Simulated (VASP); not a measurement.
# SnGeTe2 (P2_1/m) in VASP: a series of runs, part 2 of 2

VASP 6.6.1.

### 3 Single point, PBE

This run uses another cell than the first one, of 30.99 Å³/atom.

INCAR reads:

```
SYSTEM = SnGeTe2
PREC = Accurate
ENCUT = 500
EDIFF = 1E-6
ISMEAR = 0
SIGMA = 0.1
LREAL = .FALSE.
LASPH = .TRUE.
NELM = 120
ALGO = Normal
ISIF = 2
LWAVE = .FALSE.
LCHARG = .FALSE.
GGA = PE
NBANDS = 50
GGA_COMPAT = .FALSE.
```

KPOINTS reads:

```
regular mesh
0
G
  4 4 2
  0 0 0
```

POSCAR reads:

```
SnGeTe2
1.0
    4.5166749051      0.0000000000     -0.0091137201
    0.0000000000      4.3792223793      0.0000000000
   -0.0228017310      0.0000000000     12.5352285253
Sn Ge Te
2 2 4
Direct
    0.2396166186      0.7500000000      0.6344585186
    0.7603833814      0.2500000000      0.3655414814
    0.3221863170      0.7500000000      0.1322444308
    0.6778136830      0.2500000000      0.8677555692
    0.2651672037      0.7500000000      0.8778095178
    1.2498309211      0.7500000000      0.3642206256
    0.7348327963      0.2500000000      0.1221904822
   -0.2498309211      0.2500000000      0.6357793744
```

Potentials or basis: VASP PAW PBE potentials, release 64 (Sn_d, Ge_d, Te).

Command:

```console
$ cat potpaw_PBE.64/Sn_d/POTCAR potpaw_PBE.64/Ge_d/POTCAR potpaw_PBE.64/Te/POTCAR > POTCAR
$ mpirun -np 1 vasp_std > vasp.out
```

OUTCAR:

```text
SYSTEM = SnGeTe2
   PREC = Accurate
   ENCUT = 500
   EDIFF = 1E-6
   ISMEAR = 0
   LREAL = .FALSE.
   LASPH = .TRUE.
   NELM = 120
   ISIF = 2
   GGA = PE

 ion  position               nearest neighbor table
   1  0.240  0.750  0.634-   5 3.05   8 3.11   8 3.11   8 3.18   8 3.18   6 3.39
   2  0.760  0.250  0.366-   7 3.05   6 3.11   6 3.11   6 3.18   6 3.18   8 3.39
   3  0.322  0.750  0.132-   7 2.88   7 2.88   6 2.93   5 3.20
   4  0.678  0.250  0.868-   5 2.88   5 2.88   8 2.93   7 3.20
   5  0.265  0.750  0.878-   4 2.88   4 2.88   1 3.05   3 3.20
   6  0.250  0.750  0.364-   3 2.93   2 3.11   2 3.11   2 3.18   2 3.18   1 3.39
   7  0.735  0.250  0.122-   3 2.88   3 2.88   2 3.05   4 3.20
   8  0.750  0.250  0.636-   4 2.93   1 3.11   1 3.11   1 3.18   1 3.18   2 3.39

  LATTYP: Found a simple monoclinic cell.
 ALAT       =     4.5166840999
 B/A-ratio  =     0.9695657882
 C/A-ratio  =     2.7753212282
 COS(beta)  =    -0.0038367920

  Lattice vectors:

 A1 = (   4.5166749051,   0.0000000000,  -0.0091137201)
 A2 = (   0.0000000000,   4.3792223793,   0.0000000000)
 A3 = (  -0.0228017310,   0.0000000000,  12.5352285253)

Analysis of symmetry for initial positions (statically):
=====================================================================
 Subroutine PRICEL returns:
 Original cell was already a primitive cell.

 Routine SETGRP: Setting up the symmetry group for a
 simple monoclinic supercell.

 Subroutine GETGRP returns: Found  4 space group operations
 (whereof  2 operations were pure point group operations)
 out of a pool of  4 trial point group operations.

The static configuration has the point symmetry S_2 .
 The point group associated with its full space group is C_2h.

Analysis of symmetry for dynamics (positions and initial velocities):
=====================================================================
 Subroutine PRICEL returns:
 Original cell was already a primitive cell.

 Routine SETGRP: Setting up the symmetry group for a
 simple monoclinic supercell.

 Subroutine GETGRP returns: Found  4 space group operations
 (whereof  2 operations were pure point group operations)
 out of a pool of  4 trial point group operations.

The dynamic configuration has the point symmetry S_2 .
 The point group associated with its full space group is C_2h.

 Subroutine INISYM returns: Found  4 space group operations
 (whereof  2 operations are pure point group operations),
 and found     1 'primitive' translations

----------------------------------------------------------------------------------------

                                     Primitive cell

  volume of cell :     247.9399

  direct lattice vectors                    reciprocal lattice vectors
     4.516674905  0.000000000 -0.009113720     0.221402623  0.000000000  0.000402734
     0.000000000  4.379222379  0.000000000     0.000000000  0.228351043  0.000000000
    -0.022801731  0.000000000 12.535228525     0.000160970  0.000000000  0.079775464

  length of vectors
     4.516684100  4.379222379 12.535249264     0.221402989  0.228351043  0.079775626

  position of ions in fractional coordinates (direct lattice)
     0.239616619  0.750000000  0.634458519
     0.760383381  0.250000000  0.365541481
     0.322186317  0.750000000  0.132244431
     0.677813683  0.250000000  0.867755569
     0.265167204  0.750000000  0.877809518
[... 48 lines left out ...]
  0.500000  0.250000  0.000000      2.000000
[... 10 lines left out ...]
  0.250000  0.500000  0.500000      2.000000
  0.500000  0.500000  0.500000      1.000000
   k-points           NKPTS =     18   k-points in BZ     NKDIM =     18   number of bands    NBANDS=     50
   number of dos      NEDOS =    301   number of ions     NIONS =      8
   total plane-waves  NPLWV = 110592
   dimension x,y,z NGX =    36 NGY =   32 NGZ =   96
   dimension x,y,z NGXF=    72 NGYF=   64 NGZF=  192
   ions per type =               2   2   4
   NGX,Y,Z   is equivalent  to a cutoff of  13.25, 12.15, 12.73 a.u.
   NGXF,Y,Z  is equivalent  to a cutoff of  26.50, 24.30, 25.46 a.u.
 SYSTEM =  SnGeTe2
   PREC   = accura    normal or accurate (medium, high low for compatibility)
   ISTART =      0    job   : 0-new  1-cont  2-samecut
   ICHARG =      2    charge: 1-file 2-atom 10-const
   ISPIN  =      1    spin polarized calculation?
   LNONCOLLINEAR =      F non collinear calculations
   LSORBIT =      F    spin-orbit coupling
   LASPH  =      T    aspherical Exc in radial PAW
   ENCUT  =  500.0 eV  36.75 Ry    6.06 a.u.   8.23  7.98 22.85*2*pi/ulx,y,z
   NELM   =    120;   NELMIN=  2; NELMDL= -5     # of ELM steps
   EDIFF  = 0.1E-05   stopping-criterion for ELM
   LREAL  =      F    real-space projection
   EDIFFG = 0.1E-04   stopping-criterion for IOM
   NSW    =      0    number of steps for IOM
   IBRION =     -1    ionic relax: 0-MD 1-quasi-New 2-CG
   NFREE  =      0    steps in history (QN), initial steepest desc. (CG)
   ISIF   =      2    stress and relaxation
   ISYM   =      2    0-nonsym 1-usesym 2-fastsym
   POTIM  = 0.5000    time-step for ionic-motion
   TEBEG  =    0.0;   TEEND  =   0.0 temperature during run
   PSTRESS=    0.0 pullay stress
   NELECT =      80.0000    total number of electrons
   NUPDOWN=      -1.0000    fix difference up-down
   EMIN   =  10.00;   EMAX   =-10.00  energy-range for DOS
   EFERMI =   0.00;   METHOD = LEGACY
   ISMEAR =     0;   SIGMA  =   0.10  broadening in eV -4-tet -1-fermi 0-gaus
   EFERMI_NEDOS =   21; number of points for ismear=-14 and -15
   IALGO  =     38    algorithm
   IMIX   =      4    mixing-type and parameters
     AMIX     =   0.40;   BMIX     =  1.00
     AMIX_MAG =   1.60;   BMIX_MAG =  1.00
  volume/ion in A,a.u.               =      30.99       209.15
  Fermi-wavevector in a.u.,A,eV,Ry     =   1.122852  2.121883 17.154191  1.260797
  Thomas-Fermi vector in A             =   2.259515
   LORBIT       =      0    0 simple, 1 ext, 2 COOP (PROOUT), +10 PAW based schemes
   GGA     = PE    functional components
   LHFCALC =     F    Hartree Fock is set to
   AEXX    =    0.0000 exact exchange contribution
   IVDW    =     0    specifies the selected vdW correction
   LEPSILON=     F    determine dielectric tensor
   LRPA    =     F    only Hartree local field effects (RPA)
 non-spin polarized calculation
 Gauss-broadening in eV      SIGMA  =   0.10
  energy-cutoff  :      500.00
  volume of cell :      247.94
 maximum number of plane-waves:      6360
 NGX is ok and might be reduce to    36
   NGX = 17   NGY = 15   NGZ = 45

 number of electron      79.9999981 magnetization

 Free energy of the ion-electron system (eV)
  ---------------------------------------------------
  ext. energy  EPLUGINS =         0.00000000
  ---------------------------------------------------
  free energy    TOTEN  =       -30.64772835 eV

  energy without entropy =      -30.64769779  energy(sigma->0) =      -30.64771307

 E-fermi :   5.9159     XC(G=0):  -9.3346

 val. band max:        5.6946628398   @ k =   0.5000   0.0000   0.0000
 cond. band min:       6.1488987505   @ k =   0.0000   0.5000   0.0000
 fundamental gap:      0.4542359107
 Fermi energy:         5.9158526780

 k-point     1 :       0.0000    0.0000    0.0000
  band No.  band energies     occupation
      1     -19.1922      2.00000
      2     -19.1914      2.00000
      3     -19.1842      2.00000
      4     -19.1830      2.00000
      5     -19.1794      2.00000
      6     -19.1792      2.00000
[... 943 lines left out ...]
     49      10.6631      0.00000
     50      10.6735      0.00000

------------------------ aborting loop because EDIFF is reached ----------------------------------------

  FORCE on cell =-STRESS in cart. coord.  units (eV):
  Direction    XX          YY          ZZ          XY          YZ          ZX
  --------------------------------------------------------------------------------------
  -------------------------------------------------------------------------------------
  Total       -0.2478285     -0.1975183      0.0889762      0.0000000      0.0000000      0.0140397
  in kB       -1.6014574     -1.2763551      0.5749606      0.0000000      0.0000000      0.0907240
  external PRESSURE =      -0.7676173 kB  Pullay stress =       0.0000000 kB

 VOLUME and BASIS-vectors are now :
 -----------------------------------------------------------------------------
  energy-cutoff  :      500.00
  volume of cell :      247.94
      direct lattice vectors                 reciprocal lattice vectors
     4.516674905  0.000000000 -0.009113720     0.221402623  0.000000000  0.000402734
     0.000000000  4.379222379  0.000000000     0.000000000  0.228351043  0.000000000
    -0.022801731  0.000000000 12.535228525     0.000160970  0.000000000  0.079775464

 POSITION                                       TOTAL-FORCE (eV/Angst)
 -----------------------------------------------------------------------------------
      1.06780      3.28442      7.95090        -0.002743      0.000000     -0.038566
      3.42607      1.09481      4.57522         0.002743      0.000000      0.038566
      1.45220      3.28442      1.65478         0.005457      0.000000     -0.013362
      3.04168      1.09481     10.87134        -0.005457      0.000000      0.013362
      1.17766      3.28442     11.00113         0.001510      0.000000      0.031535
      1.12010      3.28442      4.56331         0.000772      0.000000      0.007992
      3.31621      1.09481      1.52499        -0.001510      0.000000     -0.031535
      3.37377      1.09481      7.96280        -0.000772      0.000000     -0.007992
 -----------------------------------------------------------------------------------
    total drift:                                0.000000     -0.000000      0.000000

  FREE ENERGIE OF THE ION-ELECTRON SYSTEM (eV)
  ---------------------------------------------------
  free  energy   TOTEN  =       -30.6477283454 eV

  energy  without entropy=      -30.6476977903  energy(sigma->0) =      -30.64771307
```

Run time: 6.9 min. Hardware: 1 thread of Intel Xeon 8259CL, shared host; peak memory 0.45 GiB.

Results:

```yaml
Free_energy: -30.6477 eV
Pressure: -0.1 GPa
Largest_force: 0.039 eV/Å
Band_gap_on_the_k_mesh: 0.45 eV (least direct gap 0.51 eV)
```

Forces in eV/Å, atoms in the order of the input:
```
Sn  -0.003  0.000 -0.039
Sn   0.003  0.000  0.039
Ge   0.005  0.000 -0.013
Ge  -0.005  0.000  0.013
Te   0.002  0.000  0.032
Te   0.001  0.000  0.008
Te  -0.002  0.000 -0.032
Te  -0.001  0.000 -0.008
```

Stress tensor (GPa, compression positive):
```
-0.16  0.00  0.01
 0.00 -0.13  0.00
 0.01  0.00  0.06
```

Levels at points of the mesh, in eV from the valence-band top:
| k point | band 38 | band 39 | band 40 | band 41 | band 42 | band 43 |
| --- | --- | --- | --- | --- | --- | --- |
| (0.00, 0.00, 0.00) | -1.60 | -1.45 | -1.44 | 1.76 | 1.85 | 2.51 |
| (0.50, 0.00, 0.00) | -0.61 | -0.27 | 0.00 | 0.56 | 0.58 | 0.83 |
| (0.00, 0.50, 0.00) | -0.99 | -0.05 | -0.05 | 0.45 | 0.45 | 0.64 |
| (0.50, 0.50, 0.00) | -3.13 | -0.60 | -0.60 | 1.01 | 1.01 | 2.80 |
| (0.00, 0.00, 0.50) | -1.76 | -0.75 | -0.63 | 1.46 | 1.69 | 1.87 |
| (0.50, 0.00, 0.50) | -0.74 | -0.32 | -0.29 | 0.88 | 0.89 | 1.05 |
| (0.00, 0.50, 0.50) | -1.12 | -0.43 | -0.43 | 0.65 | 0.65 | 0.84 |
| (0.50, 0.50, 0.50) | -2.27 | -2.08 | -2.08 | 2.64 | 2.64 | 3.08 |

Caveat: spin-orbit coupling is left out, which moves the levels of the heavy elements. A k mesh can miss the band edges.
